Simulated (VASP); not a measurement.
# SiC (Cmm2) in VASP: notebook

Runs on SiC. Level: r2SCAN. Tasks: single point.

Everything below comes from runs of VASP 6.6.1. Logs are shortened: lines on timing, memory, paths and dates and some standing lists are left out, and cuts for length are marked.

## (1) The cell of the first run

The structure is orthorhombic, space group Cmm2 (No. 35). Conventional cell: a = 6.149 Å, b = 6.149 Å, c = 4.348 Å, α = 90.00°, β = 90.00°, γ = 90.00°. Si (site symmetry mm2) has 4 C at 1.73 to 2.07 Å within 2.3 Å. Within 2.5 Å of Si (site symmetry 2) lie 4 C at 1.88 Å. Within 2.5 Å of Si (site symmetry mm2) lie 4 C at 1.88 Å. C (site symmetry m) has 4 Si at 1.73 to 1.88 Å within 2.3 Å. C (site symmetry m) has 4 Si at 1.88 to 2.07 Å within 2.5 Å.

## (2) Single point, r2SCAN (atom 1 (Si) moved -0.300 Å along Cartesian [0 1 0])

Contents of POSCAR:

```
SiC
1.0
    4.3480000000      0.0000000000      0.0000000000
    0.0000000000     -4.3480000000      0.0000000000
    0.0000000000      0.0000000000     -4.3480000000
Si C
4 4
Direct
    0.0000000000      0.5689972401      0.5000000000
    0.5000000000      0.0000000000      0.5000000000
    0.5000000000      0.5000000000      0.0000000000
    0.0000000000      0.0000000000      0.0000000000
    0.7500000000      0.7500000000      0.7500000000
    0.2500000000      0.2500000000      0.7500000000
    0.2500000000      0.7500000000      0.2500000000
    0.7500000000      0.2500000000      0.2500000000
```

Contents of INCAR.step1:

```
SYSTEM = SiC
ALGO = Normal
EDIFF = 1E-4
ENCUT = 520
GGA = PE
ISMEAR = 0
LASPH = .TRUE.
LCHARG = .FALSE.
LREAL = .FALSE.
LWAVE = .TRUE.
NBANDS = 26
NELM = 100
PREC = Accurate
SIGMA = 0.05
```

Contents of INCAR.step2:

```
SYSTEM = SiC
ALGO = Normal
EDIFF = 1E-6
ENCUT = 520
ISIF = 2
ISMEAR = 0
ISTART = 1
LASPH = .TRUE.
LCHARG = .FALSE.
LMIXTAU = .TRUE.
LREAL = .FALSE.
LWAVE = .FALSE.
METAGGA = R2SCAN
NBANDS = 26
NELM = 100
PREC = Accurate
SIGMA = 0.05
```

Contents of KPOINTS:

```
k-points
0
G
  6 6 6
  0 0 0
```

Potentials or basis: VASP PAW PBE potentials, release 64 (Si, C).

Run with:

```console
> cat potpaw_PBE.64/Si/POTCAR potpaw_PBE.64/C/POTCAR > POTCAR
> cp INCAR.step1 INCAR
> mpirun -np 1 vasp_std > vasp.out
> cp INCAR.step2 INCAR
> mpirun -np 1 vasp_std > vasp.out
```

OUTCAR:

```text
SYSTEM = SiC
   EDIFF = 1E-6
   ENCUT = 520
   ISIF = 2
   ISMEAR = 0
   ISTART = 1
   LASPH = .TRUE.
   LREAL = .FALSE.
   METAGGA = R2SCAN
   NELM = 100
   PREC = Accurate

 ion  position               nearest neighbor table
   1  0.000  0.569  0.500-   5 1.73   7 1.73   6 2.07   8 2.07   2 2.87   4 2.87   4 2.87   2 2.87
                             3 3.09   3 3.09   3 3.09   3 3.09
   2  0.500  0.000  0.500-   5 1.88   6 1.88   7 1.88   8 1.88   1 2.87   1 2.87   4 3.07   3 3.07
                             4 3.07   3 3.07   3 3.07   3 3.07   4 3.07   4 3.07
   3  0.500  0.500  0.000-   5 1.88   6 1.88   7 1.88   8 1.88   2 3.07   4 3.07   2 3.07   2 3.07
                             4 3.07   2 3.07   4 3.07   4 3.07   1 3.09   1 3.09   1 3.09   1 3.09
   4  0.000  0.000  0.000-   5 1.88   6 1.88   7 1.88   8 1.88   1 2.87   1 2.87   3 3.07   2 3.07
                             2 3.07   3 3.07   2 3.07   3 3.07   2 3.07   3 3.07
   5  0.750  0.750  0.750-   1 1.73   2 1.88   3 1.88   4 1.88
   6  0.250  0.250  0.750-   2 1.88   3 1.88   4 1.88   1 2.07
   7  0.250  0.750  0.250-   1 1.73   2 1.88   3 1.88   4 1.88
   8  0.750  0.250  0.250-   2 1.88   3 1.88   4 1.88   1 2.07

  LATTYP: Found a simple cubic cell.
 ALAT       =     4.3480000000

  Lattice vectors:

 A1 = (   4.3480000000,   0.0000000000,   0.0000000000)
 A2 = (   0.0000000000,  -4.3480000000,   0.0000000000)
 A3 = (   0.0000000000,   0.0000000000,  -4.3480000000)

Analysis of symmetry for initial positions (statically):
=====================================================================
 Subroutine PRICEL returns:
 Original cell was already a primitive cell.

 Routine SETGRP: Setting up the symmetry group for a
 simple cubic supercell.

 Subroutine GETGRP returns: Found  4 space group operations
 (whereof  2 operations were pure point group operations)
 out of a pool of 48 trial point group operations.

The static configuration has the point symmetry C_2 .
 The point group associated with its full space group is C_2v.

Analysis of symmetry for dynamics (positions and initial velocities):
=====================================================================
 Subroutine PRICEL returns:
 Original cell was already a primitive cell.

 Routine SETGRP: Setting up the symmetry group for a
 simple cubic supercell.

 Subroutine GETGRP returns: Found  4 space group operations
 (whereof  2 operations were pure point group operations)
 out of a pool of 48 trial point group operations.

The dynamic configuration has the point symmetry C_2 .
 The point group associated with its full space group is C_2v.

 Subroutine INISYM returns: Found  4 space group operations
 (whereof  2 operations are pure point group operations),
 and found     1 'primitive' translations

----------------------------------------------------------------------------------------

                                     Primitive cell

  volume of cell :      82.1994

  direct lattice vectors                    reciprocal lattice vectors
     4.348000000  0.000000000  0.000000000     0.229990800  0.000000000  0.000000000
     0.000000000 -4.348000000  0.000000000     0.000000000 -0.229990800  0.000000000
     0.000000000  0.000000000 -4.348000000     0.000000000  0.000000000 -0.229990800

  length of vectors
     4.348000000  4.348000000  4.348000000     0.229990800  0.229990800  0.229990800

  position of ions in fractional coordinates (direct lattice)
     0.000000000  0.568997240  0.500000000
     0.500000000  0.000000000  0.500000000
     0.500000000  0.500000000  0.000000000
     0.000000000  0.000000000  0.000000000
     0.750000000  0.750000000  0.750000000
     0.250000000  0.250000000  0.750000000
     0.250000000  0.750000000  0.250000000
     0.750000000  0.250000000  0.250000000

  ion indices of the primitive-cell ions
   primitive index   ion index
                 1           1
                 2           2
                 3           3
                 4           4
                 5           5
                 6           6
                 7           7
                 8           8

----------------------------------------------------------------------------------------

 KPOINTS: k-points

Automatic generation of k-mesh.
 Grid dimensions read from file:
 generate k-points for:    6    6    6

 Generating k-lattice:

  Cartesian coordinates                     Fractional coordinates (reciprocal lattice)
     0.038331800  0.000000000  0.000000000     0.166666667  0.000000000  0.000000000
     0.000000000 -0.038331800  0.000000000     0.000000000  0.166666667  0.000000000
     0.000000000  0.000000000 -0.038331800     0.000000000  0.000000000  0.166666667

  Length of vectors
     0.038331800  0.038331800  0.038331800

  Shift w.r.t. Gamma in fractional coordinates (k-lattice)
     0.000000000  0.000000000  0.000000000

 Subroutine IBZKPT returns following result:
 ===========================================

 Found     52 irreducible k-points:

 Following reciprocal coordinates:
            Coordinates               Weight
  0.000000  0.000000  0.000000      1.000000
  0.166667  0.000000  0.000000      4.000000
  0.000000  0.166667  0.000000      2.000000
  0.333333  0.000000  0.000000      4.000000
  0.000000  0.333333  0.000000      2.000000
  0.500000  0.000000  0.000000      2.000000
[... 16 lines left out ...]
  0.333333  0.000000  0.500000      4.000000
  0.500000  0.500000  0.000000      2.000000
 [... further k-points ...]
   k-points           NKPTS =     52   k-points in BZ     NKDIM =     52   number of bands    NBANDS=     26
   number of dos      NEDOS =    301   number of ions     NIONS =      8
   total plane-waves  NPLWV =  32768
   dimension x,y,z NGX =    32 NGY =   32 NGZ =   32
   dimension x,y,z NGXF=    64 NGYF=   64 NGZF=   64
   ions per type =               4   4
   NGX,Y,Z   is equivalent  to a cutoff of  12.24, 12.24, 12.24 a.u.
   NGXF,Y,Z  is equivalent  to a cutoff of  24.47, 24.47, 24.47 a.u.
 SYSTEM =  SiC
   PREC   = accura    normal or accurate (medium, high low for compatibility)
   ISTART =      1    job   : 0-new  1-cont  2-samecut
   ICHARG =      0    charge: 1-file 2-atom 10-const
   ISPIN  =      1    spin polarized calculation?
   LNONCOLLINEAR =      F non collinear calculations
   LSORBIT =      F    spin-orbit coupling
   LASPH  =      T    aspherical Exc in radial PAW
   ENCUT  =  520.0 eV  38.22 Ry    6.18 a.u.   8.08  8.08  8.08*2*pi/ulx,y,z
   NELM   =    100;   NELMIN=  2; NELMDL=  0     # of ELM steps
   EDIFF  = 0.1E-05   stopping-criterion for ELM
   LREAL  =      F    real-space projection
   EDIFFG = 0.1E-04   stopping-criterion for IOM
   NSW    =      0    number of steps for IOM
   IBRION =     -1    ionic relax: 0-MD 1-quasi-New 2-CG
   NFREE  =      0    steps in history (QN), initial steepest desc. (CG)
   ISIF   =      2    stress and relaxation
   ISYM   =      2    0-nonsym 1-usesym 2-fastsym
   POTIM  = 0.5000    time-step for ionic-motion
   TEBEG  =    0.0;   TEEND  =   0.0 temperature during run
   PSTRESS=    0.0 pullay stress
   NELECT =      32.0000    total number of electrons
   NUPDOWN=      -1.0000    fix difference up-down
   EMIN   =  10.00;   EMAX   =-10.00  energy-range for DOS
   EFERMI =   0.00;   METHOD = LEGACY
   ISMEAR =     0;   SIGMA  =   0.05  broadening in eV -4-tet -1-fermi 0-gaus
   EFERMI_NEDOS =   21; number of points for ismear=-14 and -15
   IALGO  =     38    algorithm
   IMIX   =      4    mixing-type and parameters
     AMIX     =   0.40;   BMIX     =  1.00
     AMIX_MAG =   1.60;   BMIX_MAG =  1.00
  volume/ion in A,a.u.               =      10.27        69.34
  Fermi-wavevector in a.u.,A,eV,Ry     =   1.195369  2.258920 19.441458  1.428907
  Thomas-Fermi vector in A             =   2.331336
   LORBIT       =      0    0 simple, 1 ext, 2 COOP (PROOUT), +10 PAW based schemes
   METAGGA = R2SCAN    functional components
   LHFCALC =     F    Hartree Fock is set to
   AEXX    =    0.0000 exact exchange contribution
   IVDW    =     0    specifies the selected vdW correction
   LEPSILON=     F    determine dielectric tensor
   LRPA    =     F    only Hartree local field effects (RPA)
 non-spin polarized calculation
 Gauss-broadening in eV      SIGMA  =   0.05
  energy-cutoff  :      520.00
  volume of cell :       82.20
 maximum number of plane-waves:      2272
   NGX = 17   NGY = 17   NGZ = 17

 number of electron      32.0000007 magnetization

 Free energy of the ion-electron system (eV)
  ---------------------------------------------------
  ext. energy  EPLUGINS =         0.00000000
  ---------------------------------------------------
  free energy    TOTEN  =       -76.14510625 eV

  energy without entropy =      -76.14510625  energy(sigma->0) =      -76.14510625

 E-fermi :   8.7700     XC(G=0): -11.9645

 val. band max:        8.5383891101   @ k =   0.0000   0.0000   0.0000
 cond. band min:       8.9705580214   @ k =   0.0000   0.0000   0.0000
 fundamental gap:      0.4321689113
 Fermi energy:         8.7700116613

 k-point     1 :       0.0000    0.0000    0.0000
  band No.  band energies     occupation
      1      -8.3114      2.00000
      2      -3.7018      2.00000
      3      -3.1303      2.00000
      4      -2.5807      2.00000
      5      -0.1786      2.00000
      6      -0.1107      2.00000
[... 18 lines left out ...]
     25      16.1575      0.00000
     26      16.3025      0.00000

 k-point     2 :       0.1667    0.0000    0.0000
  band No.  band energies     occupation
      1      -8.1247      2.00000
      2      -4.2520      2.00000
      3      -3.0799      2.00000
      4      -2.8297      2.00000
      5      -0.0028      2.00000
      6       0.2172      2.00000
[... 18 lines left out ...]
     25      16.5689      0.00000
[... 608 lines left out ...]
     25      17.3444      0.00000
     26      17.5681      0.00000

 k-point    24 :       0.5000    0.5000    0.0000
  band No.  band energies     occupation
      1      -5.8880      2.00000
      2      -5.5347      2.00000
      3      -4.6767      2.00000
      4      -4.3467      2.00000
      5       1.1184      2.00000
      6       1.7150      2.00000
[... 18 lines left out ...]
     25      17.6836      0.00000
     26      17.7433      0.00000

 [... further k-points ...]

------------------------ aborting loop because EDIFF is reached ----------------------------------------

  FORCE on cell =-STRESS in cart. coord.  units (eV):
  Direction    XX          YY          ZZ          XY          YZ          ZX
  --------------------------------------------------------------------------------------
  -------------------------------------------------------------------------------------
  Total        3.1702751      0.1323993      3.1702751      0.0000000      0.0000000      2.7606548
  in kB       61.7929497      2.5806417     61.7929497      0.0000000      0.0000000     53.8088962
  external PRESSURE =      42.0555137 kB  Pullay stress =       0.0000000 kB

 VOLUME and BASIS-vectors are now :
 -----------------------------------------------------------------------------
  energy-cutoff  :      520.00
  volume of cell :       82.20
      direct lattice vectors                 reciprocal lattice vectors
     4.348000000  0.000000000  0.000000000     0.229990800  0.000000000  0.000000000
     0.000000000 -4.348000000  0.000000000     0.000000000 -0.229990800  0.000000000
     0.000000000  0.000000000 -4.348000000     0.000000000  0.000000000 -0.229990800

 POSITION                                       TOTAL-FORCE (eV/Angst)
 -----------------------------------------------------------------------------------
      0.00000     -2.47400     -2.17400         0.000000      7.498705     -0.000000
      2.17400      0.00000     -2.17400         0.000000     -1.687637     -0.000000
      2.17400     -2.17400      0.00000         0.000000      1.396639     -0.000000
      0.00000      0.00000      0.00000         0.000000     -1.687637     -0.000000
      3.26100     -3.26100     -3.26100        -1.424174     -1.721568     -1.424174
      1.08700     -1.08700     -3.26100        -0.337947     -1.038467      0.337947
      1.08700     -3.26100     -1.08700         1.424174     -1.721568      1.424174
      3.26100     -1.08700     -1.08700         0.337947     -1.038467     -0.337947
 -----------------------------------------------------------------------------------
    total drift:                               -0.000000      0.000011     -0.000000

  FREE ENERGIE OF THE ION-ELECTRON SYSTEM (eV)
  ---------------------------------------------------
  free  energy   TOTEN  =       -76.1451062455 eV

  energy  without entropy=      -76.1451062455  energy(sigma->0) =      -76.14510625
```

It took 4.4 min on 1 thread of AMD EPYC 7R13 (Zen 3), shared host; peak memory 0.2 GiB.

What came out:

| Quantity | Value |
| --- | --- |
| Free energy | -76.1451 eV |
| Pressure | 4.2 GPa |
| Largest force | 7.499 eV/Å |
| Band gap on the k mesh | 0.43 eV |

Forces in eV/Å, atoms in the order of the input:
```
Si   0.000  7.499  0.000
Si   0.000 -1.688  0.000
Si   0.000  1.397  0.000
Si   0.000 -1.688  0.000
C   -1.424 -1.722 -1.424
C   -0.338 -1.038  0.338
C    1.424 -1.722  1.424
C    0.338 -1.038 -0.338
```

Levels at points of the mesh, in eV from the valence-band top:
| k point | band 14 | band 15 | band 16 | band 17 | band 18 | band 19 |
| --- | --- | --- | --- | --- | --- | --- |
| (0.00, 0.00, 0.00) | -0.72 | -0.42 | 0.00 | 0.43 | 1.11 | 1.97 |
| (0.50, 0.00, 0.00) | -2.50 | -2.29 | -2.20 | 3.80 | 3.81 | 5.10 |
| (0.00, 0.50, 0.00) | -3.10 | -2.05 | -1.56 | 3.59 | 4.35 | 4.69 |
| (0.50, 0.50, 0.00) | -1.85 | -1.46 | -1.31 | 4.81 | 5.22 | 5.68 |
| (0.50, 0.00, 0.50) | -2.23 | -1.37 | -0.75 | 5.26 | 5.35 | 5.54 |
| (0.50, 0.50, 0.50) | -1.26 | -1.21 | -0.47 | 5.05 | 5.36 | 5.39 |

Caveat: the cell differs from its parent crystal (atom 1 (Si) moved -0.300 Å along Cartesian [0 1 0]); the stress differs along the axes, from 0 to 6 GPa; semilocal functionals underestimate gaps, and a narrow one can read as zero; the PAW data sets were made with another functional, which shifts forces and pressure a little.

(Continued in part 2 of 2.)
